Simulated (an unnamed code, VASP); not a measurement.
# One calculation of Eu, two programs

```
Eu
1.0
     0.00000    4.60600    0.00000
     0.00000    0.00000    4.60600
     4.60600    0.00000    0.00000
Eu
2
Cartesian
  0.0000 0.0000 0.0000
  2.3030 2.3030 2.3030
```

Alike in both runs: task single point; functional PBE; k mesh 7 × 7 × 7; occupations fermi-dirac, width 0.05 eV; no spin polarisation.

|  | VASP | unnamed code |
| --- | --- | --- |
| version | VASP 6.6.1 | unnamed code |
| potentials or method | VASP PAW PBE potentials, release 64 (Eu) | PAW with the unnamed code's default frozen-core files, scalar-relativistic |
| plane-wave cutoff (eV) | 690 | 420 |
| valence electrons in the cell | 34 | 34 |

```tsv
	VASP	unnamed code	unnamed code less VASP
pressure (GPa)	-4.7	-4.5	+0.12
```

The unnamed code's warnings: negative dielectric reading.

Neither program's run includes spin-orbit coupling.

Cost of the runs:

- unnamed code: 7.4 s of wall time on 1 thread of an Intel Xeon 6975P-C (Granite Rapids), started by `dft run input.yaml --threads 1 --pin off --max-ram 3072MiB --backend cpu --events-out ev --progress --plain --runs-dir out`.

Each run was timed once on a host shared with other jobs, which can slow it. A time includes anything else that the run computed. The unnamed code was a development build. These times show the scale of the cost.
